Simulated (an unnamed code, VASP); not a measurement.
**One calculation of KTaO3, two programs**

File POSCAR:

```
KTaO3
1.0
    3.9906153428     -0.0953389331     -0.0953389331
   -0.0953389331      3.9906153428     -0.0953389331
   -0.0953389331     -0.0953389331      3.9906153428
K Ta O
1 1 3
Direct
    0.5000000000      0.5000000000      0.5000000000
    0.0000000000      0.0000000000      0.0000000000
    0.5000000000      0.0000000000      0.0000000000
    0.0000000000      0.5000000000      0.0000000000
    0.0000000000      0.0000000000      0.5000000000
```

The input INCAR.step1:

```
SYSTEM = KTaO3
PREC = Accurate
ENCUT = 520
ISMEAR = 0
SIGMA = 0.05
LREAL = .FALSE.
LASPH = .TRUE.
NELM = 80
NBANDS = 27
GGA = PE
ALGO = Normal
EDIFF = 1E-4
LWAVE = .TRUE.
LCHARG = .FALSE.
```

INCAR.step2

```
SYSTEM = KTaO3
PREC = Accurate
ENCUT = 520
EDIFF = 1E-6
ISMEAR = 0
SIGMA = 0.05
LREAL = .FALSE.
LASPH = .TRUE.
NELM = 80
ALGO = Normal
ISIF = 2
LWAVE = .FALSE.
LCHARG = .FALSE.
METAGGA = R2SCAN
LMIXTAU = .TRUE.
NBANDS = 27
ISTART = 1
```

Contents of KPOINTS:

```
regular mesh
0
G
  6 6 6
  0 0 0
```

Input for the unnamed code:

```yaml
crystal:
  lattice:
    - [3.9906153428, -0.0953389331, -0.0953389331]
    - [-0.0953389331, 3.9906153428, -0.0953389331]
    - [-0.0953389331, -0.0953389331, 3.9906153428]
  atoms:
    - { symbol: K, position: [0.5, 0.5, 0.5] }
    - { symbol: Ta, position: [0.0, 0.0, 0.0] }
    - { symbol: O, position: [0.5, 0.0, 0.0] }
    - { symbol: O, position: [0.0, 0.5, 0.0] }
    - { symbol: O, position: [0.0, 0.0, 0.5] }
basis:
  ecutwfc: 500
kpoints:
  mp_grid: { grid: [6, 6, 6] }
hamiltonian:
  xc: r2scan
scf:
  occupations: { method: gaussian, width: 0.05 }
output:
  forces: true
  stress: true
  eigenvalues: true
```

Alike in both runs: task single point; functional r2SCAN; k mesh 6 × 6 × 6; occupations gaussian, width 0.05 eV; no spin polarisation.

```csv
,VASP,unnamed code
version,VASP 6.6.1,unnamed code
potentials or method,"VASP PAW PBE potentials, release 64 (K_sv, Ta_pv, O)","scalar-relativistic, plane waves, PAW"
plane-wave cutoff (eV),520,500
valence electrons in the cell,38,40
```

The unnamed code gave:

```
gap on the k mesh at the Fermi level (eV)                     : 2.37
least direct gap on the mesh (eV)                             : 2.87
pressure (GPa)                                                : 0.2
traceless stress, the component that is largest in VASP (GPa) : 5.20
```

**Question.** Which values does VASP return?

**Answer.** gap on the k mesh at the Fermi level (eV): 2.34; least direct gap on the mesh (eV): 2.85; pressure (GPa): 1.1; traceless stress, the component that is largest in VASP (GPa): 5.20.

VASP's potentials were made for PBE, not for r2SCAN. With one functional, cell and mesh, what is left measures potentials, basis and numerics. VASP's potentials hold 38 valence electrons a cell and the unnamed code's 40, so a difference there can come from the potentials and not from the codes.

Spin-orbit coupling is off throughout.

Time and hardware:

|  | unnamed code | VASP |
| --- | --- | --- |
| wall time | 5.2 s | not given |
| run on | 1 thread | 1 core |
| processor | virtual AMD Turin (Zen 5) | Intel Xeon 6975P-C (Granite Rapids) |
| launch command | `dft run input.yaml --threads 1 --pin off --max-ram 2560MiB --backend cpu --events-out ev --progress --plain --runs-dir out` | `mpirun -np 1 vasp_std > vasp.out` |

Each run was timed once on a shared host, so it is rough. A time includes anything else that the run computed. The unnamed code was a development build.
